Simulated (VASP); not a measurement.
# Au in VASP: further runs, part 2 of 2

VASP 6.6.1.

## 4. Single point, PBEsol

This run uses another cell than the first one, of 17.36 Å³/atom.

The input, INCAR:

```
PREC = Accurate
ENCUT = 520
EDIFF = 1E-6
ISMEAR = 0
SIGMA = 0.1
LREAL = F
LASPH = T
NELM = 60
ALGO = Fast
ISIF = 2
LWAVE = F
LCHARG = T
GGA = PS
LELF = T
LVHAR = T
NBANDS = 18
```

The input, KPOINTS:

```
Automatic mesh
0
Gamma
  16 16 10
```

The input, POSCAR:

```
Au
1.0
    1.4168843689     -2.5338213501      0.0000000000
    1.4168843689      2.5338213501      0.0000000000
    0.0000000000      0.0000000000      4.8346407681
Au
2
Direct
    0.6637521148      0.3362478852      0.2500000000
    0.3362478852      0.6637521148      0.7500000000
```

Potentials or basis: VASP PAW PBE potentials, release 64 (Au).

On the command line:

```
$ cat potpaw_PBE.64/Au/POTCAR > POTCAR
$ mpirun -np 1 vasp_std > vasp.out
```

OUTCAR:

```text
PREC = Accurate
   ENCUT = 520
   EDIFF = 1E-6
   ISMEAR = 0
   LREAL = F
   LASPH = T
   NELM = 60
   ISIF = 2
   GGA = PS

 ion  position               nearest neighbor table
   1  0.664  0.336  0.250-   2 2.93   2 2.93   2 2.94   2 2.94   2 2.94   2 2.94
   2  0.336  0.664  0.750-   1 2.93   1 2.93   1 2.94   1 2.94   1 2.94   1 2.94

  LATTYP: Found a base centered orthorhombic cell.
 ALAT       =     2.8337687378
 B/A-ratio  =     1.7883049638
 C/A-ratio  =     1.7060816232

  Lattice vectors:

 A1 = (   1.4168843689,  -2.5338213501,   0.0000000000)
 A2 = (   1.4168843689,   2.5338213501,   0.0000000000)
 A3 = (   0.0000000000,   0.0000000000,   4.8346407681)

Analysis of symmetry for initial positions (statically):
=====================================================================
 Subroutine PRICEL returns:
 Original cell was already a primitive cell.

 Routine SETGRP: Setting up the symmetry group for a
 base centered orthorhombic supercell.

 Subroutine GETGRP returns: Found  8 space group operations
 (whereof  4 operations were pure point group operations)
 out of a pool of  8 trial point group operations.

The static configuration has the point symmetry C_2h.
 The point group associated with its full space group is D_2h.

Analysis of symmetry for dynamics (positions and initial velocities):
=====================================================================
 Subroutine PRICEL returns:
 Original cell was already a primitive cell.

 Routine SETGRP: Setting up the symmetry group for a
 base centered orthorhombic supercell.

 Subroutine GETGRP returns: Found  8 space group operations
 (whereof  4 operations were pure point group operations)
 out of a pool of  8 trial point group operations.

The dynamic configuration has the point symmetry C_2h.
 The point group associated with its full space group is D_2h.

 Subroutine INISYM returns: Found  8 space group operations
 (whereof  4 operations are pure point group operations),
 and found     1 'primitive' translations
[... 113 lines left out ...]
   IMIX   =      4    mixing-type and parameters
     AMIX     =   0.40;   BMIX     =  1.00
     AMIX_MAG =   1.60;   BMIX_MAG =  1.00
  volume/ion in A,a.u.               =      17.36       117.13
  Fermi-wavevector in a.u.,A,eV,Ry     =   1.406201  2.657335 26.904192  1.977402
  Thomas-Fermi vector in A             =   2.528586
   LORBIT       =      0    0 simple, 1 ext, 2 COOP (PROOUT), +10 PAW based schemes
   GGA     = PS    functional components
   LHFCALC =     F    Hartree Fock is set to
   AEXX    =    0.0000 exact exchange contribution
   IVDW    =     0    specifies the selected vdW correction
   LEPSILON=     F    determine dielectric tensor
   LRPA    =     F    only Hartree local field effects (RPA)
 non-spin polarized calculation
 RMM-DIIS sequential band-by-band and
 Gauss-broadening in eV      SIGMA  =   0.10
  energy-cutoff  :      520.00
  volume of cell :       34.71
 maximum number of plane-waves:       951
 NGX is ok and might be reduce to    24

 number of electron      22.0000000 magnetization

 Free energy of the ion-electron system (eV)
  ---------------------------------------------------
  ext. energy  EPLUGINS =         0.00000000
  ---------------------------------------------------
  free energy    TOTEN  =        -7.82337006 eV

  energy without entropy =       -7.82044081  energy(sigma->0) =       -7.82190543

 E-fermi :   8.9342     XC(G=0): -12.7755

 val. band max:        8.9263447499   @ k =   0.5000   0.4375   0.4000
 cond. band min:       8.9453564936   @ k =  -0.1250   0.1250   0.1000
 fundamental gap:      0.0190117437
 Fermi energy:         8.9341881880

 k-point     1 :       0.0000    0.0000    0.0000
  band No.  band energies     occupation
      1      -0.7544      2.00000
      2       1.7140      2.00000
      3       4.1963      2.00000
      4       4.2726      2.00000
      5       4.6353      2.00000
      6       4.7105      2.00000
[... 481 lines left out ...]
      5       4.6248      2.00000
      6       4.7855      2.00000
[... 10 lines left out ...]
     17      26.6271      0.00000
     18      27.0077      0.00000

 [... further k-points ...]

------------------------ aborting loop because EDIFF is reached ----------------------------------------

  FORCE on cell =-STRESS in cart. coord.  units (eV):
  Direction    XX          YY          ZZ          XY          YZ          ZX
  --------------------------------------------------------------------------------------
  -------------------------------------------------------------------------------------
  Total       -0.6995663     -0.6890418     -0.6954829      0.0000000      0.0000000      0.0000000
  in kB      -32.2875337    -31.8017867    -32.0990702      0.0000000      0.0000000      0.0000000
  external PRESSURE =     -32.0627969 kB  Pullay stress =       0.0000000 kB

 VOLUME and BASIS-vectors are now :
 -----------------------------------------------------------------------------
  energy-cutoff  :      520.00
  volume of cell :       34.71
      direct lattice vectors                 reciprocal lattice vectors
     1.416884369 -2.533821350  0.000000000     0.352886948 -0.197330408  0.000000000
     1.416884369  2.533821350  0.000000000     0.352886948  0.197330408  0.000000000
     0.000000000  0.000000000  4.834640768     0.000000000  0.000000000  0.206840601

 POSITION                                       TOTAL-FORCE (eV/Angst)
 -----------------------------------------------------------------------------------
      1.41688     -0.82984      1.20866         0.000000     -0.000248      0.000000
      1.41688      0.82984      3.62598         0.000000      0.000248      0.000000
 -----------------------------------------------------------------------------------
    total drift:                                0.000000     -0.000000      0.000000

  FREE ENERGIE OF THE ION-ELECTRON SYSTEM (eV)
  ---------------------------------------------------
  free  energy   TOTEN  =        -7.8233700608 eV

  energy  without entropy=       -7.8204408082  energy(sigma->0) =       -7.82190543
```

It took 2.9 min on 1 thread of Intel Xeon Platinum 8488C (Sapphire Rapids), shared host; peak memory 0.33 GiB.

Results:

* Free energy: -7.8234 eV
* Pressure: -3.2 GPa
* Band gap on the k mesh: zero (bands 11 and 12 overlap by 6.47 eV)

Levels at points of the mesh, in eV from the Fermi level:
| k point | band 8 | band 9 | band 10 | band 11 | band 12 | band 13 | band 14 | band 15 |
| --- | --- | --- | --- | --- | --- | --- | --- | --- |
| (0.00, 0.00, 0.00) | -3.54 | -3.36 | -2.13 | -2.11 | -1.09 | 2.61 | 14.52 | 15.71 |
| (0.50, 0.00, 0.00) | -1.91 | -1.79 | -1.63 | 0.43 | 1.69 | 5.77 | 7.25 | 7.38 |
| (0.50, 0.50, 0.00) | -1.87 | -1.86 | -1.67 | 0.30 | 1.32 | 5.56 | 6.96 | 7.17 |
| (0.00, 0.00, 0.50) | -4.30 | -2.63 | -2.63 | -2.51 | -2.51 | 10.51 | 10.51 | 14.87 |
| (0.50, 0.00, 0.50) | -2.38 | -1.69 | -1.69 | 0.59 | 0.59 | 4.02 | 4.02 | 13.21 |
| (0.50, 0.50, 0.50) | -2.31 | -1.75 | -1.75 | 0.27 | 0.27 | 3.66 | 3.66 | 12.88 |

Caveat: the cell stands under tension; the PAW data sets were made with another functional, which shifts forces and pressure a little; spin-orbit coupling is left out, which moves the levels of the heavy elements.

## 5. Single point, PBEsol

This run uses another cell than the first one, of 13.97 Å³/atom.

The input, INCAR:

```
SYSTEM = Au
ALGO = Fast ; EDIFF = 1E-6
ENCUT = 520 ; GGA = PS
ISIF = 2 ; ISMEAR = 0
LASPH = .TRUE. ; LCHARG = .FALSE.
LREAL = .FALSE. ; LWAVE = .FALSE.
NBANDS = 18 ; NELM = 80
PREC = Accurate ; SIGMA = 0.1
```

The input, KPOINTS:

```
k-points
0
G
  18 18 10
  0 0 0
```

The input, POSCAR:

```
Au
1.0
    1.3419001431     -2.3315973557      0.0000000000
    1.3419001431      2.3315973557      0.0000000000
    0.0000000000      0.0000000000      4.4665459800
Au
2
Direct
    0.6661968828      0.3338031172      0.2500000000
    0.3338031172      0.6661968828      0.7500000000
```

Potentials or basis: VASP PAW PBE potentials, release 64 (Au).

On the command line:

```
$ cat potpaw_PBE.64/Au/POTCAR > POTCAR
$ mpirun -np 1 vasp_std > vasp.out
```

OUTCAR:

```text
SYSTEM = Au
   EDIFF = 1E-6
   ENCUT = 520
   GGA = PS
   ISIF = 2
   ISMEAR = 0
   LASPH = .TRUE.
   LREAL = .FALSE.
   NELM = 80
   PREC = Accurate

 ion  position               nearest neighbor table
   1  0.666  0.334  0.250-   2 2.72   2 2.72   2 2.72   2 2.72   2 2.72   2 2.72
   2  0.334  0.666  0.750-   1 2.72   1 2.72   1 2.72   1 2.72   1 2.72   1 2.72

  LATTYP: Found a base centered orthorhombic cell.
 ALAT       =     2.6838002862
 B/A-ratio  =     1.7375341732
 C/A-ratio  =     1.6642616826

[... 697 lines left out ...]

  FORCE on cell =-STRESS in cart. coord.  units (eV):
  Direction    XX          YY          ZZ          XY          YZ          ZX
  --------------------------------------------------------------------------------------
  -------------------------------------------------------------------------------------
  Total       10.4172152     10.4062115     10.4210033      0.0000000      0.0000000      0.0000000
  in kB      597.1544320    596.5236562    597.3715811      0.0000000      0.0000000      0.0000000
  external PRESSURE =     597.0165564 kB  Pullay stress =       0.0000000 kB

 VOLUME and BASIS-vectors are now :
 -----------------------------------------------------------------------------
  energy-cutoff  :      520.00
  volume of cell :       27.95
      direct lattice vectors                 reciprocal lattice vectors
     1.341900143 -2.331597356  0.000000000     0.372605967 -0.214445260  0.000000000
     1.341900143  2.331597356  0.000000000     0.372605967  0.214445260  0.000000000
     0.000000000  0.000000000  4.466545980     0.000000000  0.000000000  0.223886646

 POSITION                                       TOTAL-FORCE (eV/Angst)
 -----------------------------------------------------------------------------------
      1.34190     -0.77501      1.11664         0.000000      0.000030     -0.000000
      1.34190      0.77501      3.34991         0.000000     -0.000030      0.000000
 -----------------------------------------------------------------------------------
    total drift:                                0.000000     -0.000000     -0.000000

  FREE ENERGIE OF THE ION-ELECTRON SYSTEM (eV)
  ---------------------------------------------------
  free  energy   TOTEN  =        -6.9186219341 eV

  energy  without entropy=       -6.9152897934  energy(sigma->0) =       -6.91695586
```

OSZICAR:

```text
N       E                     dE             d eps       ncg     rms          rms(c)
DAV:   1     0.129610888242E+03    0.12961E+03   -0.12001E+04 19688   0.122E+03
DAV:   2    -0.534737520552E+01   -0.13496E+03   -0.12952E+03 20812   0.279E+02
DAV:   3    -0.755211863187E+01   -0.22047E+01   -0.21950E+01 23002   0.364E+01
DAV:   4    -0.756074618071E+01   -0.86275E-02   -0.86267E-02 21682   0.234E+00
DAV:   5    -0.756081204668E+01   -0.65866E-04   -0.65866E-04 21910   0.215E-01    0.252E+01
RMM:   6    -0.701113325217E+01    0.54968E+00   -0.69354E-01 19681   0.647E+00    0.147E+01
RMM:   7    -0.693091615952E+01    0.80217E-01   -0.25767E-01 20021   0.407E+00    0.275E+00
RMM:   8    -0.691860046371E+01    0.12316E-01   -0.43269E-02 20152   0.165E+00    0.568E-01
RMM:   9    -0.691861564674E+01   -0.15183E-04   -0.10324E-03 22065   0.236E-01    0.172E-01
RMM:  10    -0.691861654705E+01   -0.90030E-06   -0.15433E-04 22039   0.846E-02    0.164E-01
RMM:  11    -0.691862155328E+01   -0.50062E-05   -0.39542E-05 21439   0.380E-02    0.196E-02
RMM:  12    -0.691862193415E+01   -0.38087E-06   -0.51467E-06 18712   0.142E-02
   1 F= -.69186219E+01 E0= -.69169559E+01  d E =-.333214E-02
```

Run time: 2.4 min. Hardware: 1 thread of Intel Xeon Platinum 8488C (Sapphire Rapids), shared host; peak memory 0.33 GiB.

What came out:

- Free energy: -6.9186 eV
- Pressure: 59.7 GPa
- Band gap on the k mesh: zero (bands 11 and 12 overlap by 8.21 eV)

Caveat: the cell stands under pressure; the PAW data sets were made with another functional, which shifts forces and pressure a little; spin-orbit coupling is left out, which moves the levels of the heavy elements.

## 6. Single point, PBEsol

This run uses another cell than the first one, of 17.04 Å³/atom.

The input, INCAR:

```
SYSTEM = Au
PREC = Accurate
ENCUT = 520
EDIFF = 1E-6
ISMEAR = -1
SIGMA = 0.15
LREAL = .False.
LASPH = .True.
NELM = 80
ALGO = Fast
ISIF = 2
LWAVE = .False.
LCHARG = .False.
GGA = PS
NBANDS = 18
```

The input, KPOINTS:

```
regular mesh
0
Gamma
  16 16 10
  0 0 0
```

The input, POSCAR:

```
Au
1.0
    1.4317814663     -2.4799683627      0.0000000000
    1.4317814663      2.4799683627      0.0000000000
    0.0000000000      0.0000000000      4.7983151564
Au
2
Direct
    0.6666493017      0.3333506983      0.2500000000
    0.3333506983      0.6666493017      0.7500000000
```

Potentials or basis: VASP PAW PBE potentials, release 64 (Au).

On the command line:

```
$ cat potpaw_PBE.64/Au/POTCAR > POTCAR
$ mpirun -np 1 vasp_std > vasp.out
```

Wall time 2 min (1 thread of Intel Xeon Platinum 8488C (Sapphire Rapids), shared host); peak memory 0.33 GiB.

Results (log left out):

```yaml
Free_energy: -7.8539 eV
Pressure: -0.2 GPa
Band_gap_on_the_k_mesh: zero (bands 11 and 12 overlap by 6.37 eV)
```

Levels at points of the mesh, in eV from the Fermi level:
```csv
k point,band 9,band 10,band 11,band 12,band 13,band 14
"(0.00, 0.00, 0.00)",-3.54,-2.15,-2.15,-1.18,2.72,14.57
"(0.50, 0.00, 0.00)",-1.84,-1.65,0.37,1.58,5.75,7.29
"(0.50, 0.50, 0.00)",-1.84,-1.65,0.37,1.58,5.75,7.29
"(0.00, 0.00, 0.50)",-2.62,-2.62,-2.62,-2.62,10.67,10.67
"(0.50, 0.00, 0.50)",-1.73,-1.73,0.43,0.43,3.98,3.98
"(0.50, 0.50, 0.50)",-1.73,-1.73,0.43,0.43,3.98,3.98
```

Caveat: the PAW data sets were made with another functional, which shifts forces and pressure a little; spin-orbit coupling is left out, which moves the levels of the heavy elements.

## 7. The runs side by side

| cell | k mesh | smearing | further INCAR settings | gap on the mesh (eV) | pressure (GPa) |
| --- | --- | --- | --- | --- | --- |
| a = 2.844, b = 2.844, c = 4.728 Å, angles 90.0, 90.0, 121.2°, 2 atoms, atomic positions A | 16 × 16 × 10 | gaussian 0.1 eV | ALGO = Fast; EDIFF = 1e-07; NBANDS = 18 | none | 7.7 |
| a = 2.868, b = 2.868, c = 4.772 Å, angles 90.0, 90.0, 121.4°, 2 atoms, atomic positions B | 16 × 16 × 10 | gaussian 0.1 eV | ALGO = Fast; EDIFF = 1e-07; NBANDS = 18 | none | 2.7 |
| a = 2.903, b = 2.903, c = 4.835 Å, angles 90.0, 90.0, 121.6°, 2 atoms, atomic positions B | 16 × 16 × 10 | gaussian 0.1 eV | ALGO = Fast; EDIFF = 1e-06; NBANDS = 18 | none | -3.2 |
| a = 2.690, b = 2.690, c = 4.467 Å, angles 90.0, 90.0, 120.2°, 2 atoms, atomic positions C | 18 × 18 × 10 | gaussian 0.1 eV | ALGO = Fast; EDIFF = 1e-06; NBANDS = 18 | none | 59.7 |
| a = 2.864, b = 2.864, c = 4.798 Å, angles 90.0, 90.0, 120.0°, 2 atoms, atomic positions D | 16 × 16 × 10 | fermi-dirac 0.15 eV | ALGO = Fast; EDIFF = 1e-06; NBANDS = 18 | none | -0.2 |

Alike in all rows: task single point; level PBEsol; potentials or basis VASP PAW PBE potentials, release 64 (Au); no spin polarisation; cutoff (eV) 520.

Caveats: the PAW data sets were made with another functional, which shifts forces and pressure a little; spin-orbit coupling is left out, which moves the levels of the heavy elements; the cell stands under pressure (at least some runs); the cell stands under tension (at least some runs).

Total energies depend on the potentials used, so only differences within one code and one set of settings carry meaning.

The gap in the log of VASP goes by the Fermi energy; the results here count the filled bands.